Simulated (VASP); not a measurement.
Wanted: the native input for a VASP 6.6.1 run.

```
Task                   : relaxation of cell and atoms
Functional             : PBE
Potentials or basis    : VASP PAW PBE potentials, release 64 (Pd, Pt, Se)
Cutoff                 : 500 eV
k mesh                 : 2 × 2 × 2
Occupations            : gaussian, width 0.15 eV
Spin                   : no spin polarisation
Dipole correction      : no
Second try             : timeout
Further INCAR settings : ALGO = Normal; EDIFF = 1e-07; IBRION = 2; EDIFFG = -0.08; NSW = 36; ISIF = 3
```

The structure of Pd3PtSe4 lies in POSCAR:

```
Pd3PtSe4
1.0
    0.0000000000      4.5463439800      4.5463439800
    4.5463439800      0.0000000000      4.5463439800
    4.5463439800      4.5463439800      0.0000000000
Pd Pt Se
3 1 4
Direct
    0.7500000000      0.7500000000      0.7500000000
    0.0000000000      0.0000000000      0.0000000000
    0.5000000000      0.5000000000      0.5000000000
    0.2500000000      0.2500000000      0.2500000000
    0.8808485700      0.8808485700      0.8808485700
    0.8808485700      0.8808485700      0.3574542900
    0.8808485700      0.3574542900      0.8808485700
    0.3574542900      0.8808485700      0.8808485700
```

The cell was generated, and may not be a known phase.

The input as run:

INCAR

```
PREC = Accurate ; ENCUT = 500
EDIFF = 1E-7 ; ISMEAR = 0
SIGMA = 0.15 ; LREAL = F
LASPH = T ; NELM = 120
ALGO = Normal ; ISIF = 3
LWAVE = F ; LCHARG = F
GGA = PE ; IBRION = 2
NSW = 36 ; EDIFFG = -0.08
GGA_COMPAT = F ; NELMIN = 4
KPAR = 2
```

KPOINTS

```
Automatic mesh
0
Gamma
  2 2 2
```

Potentials or basis: VASP PAW PBE potentials, release 64 (Pd, Pt, Se).

The run is started by

```console
$ cat potpaw_PBE.64/Pd/POTCAR potpaw_PBE.64/Pt/POTCAR potpaw_PBE.64/Se/POTCAR > POTCAR
$ mpirun -np 8 vasp_std > vasp.out
```

It gave:

```
Relaxed volume                        : 39.83 Å³/atom
Relaxed cell                          : a = 7.666 Å, b = 7.666 Å, c = 7.666 Å, α = 60.00°, β = 60.00°, γ = 60.00°
Space group after relaxing (to 0.1 Å) : F-43m (No. 216)
Energy gained by relaxing             : 2026.5 meV/atom
Ionic steps                           : 21
Pressure after relaxing               : 0.0 GPa
Band gap on the k mesh                : 0.05 eV (least direct gap 0.10 eV)
```

Caveat: the k points lie up to 0.50 Å⁻¹ apart in the final cell; the volume moved by over 15 % at a fixed basis, so the end points are rough; spin-orbit coupling is left out, which moves the levels of the heavy elements.

Run time: 3 min on 8 MPI ranks on Intel(R) Xeon(R) Platinum 8488C (Sapphire Rapids), on a shared host, peak memory 0.21 GiB a rank.
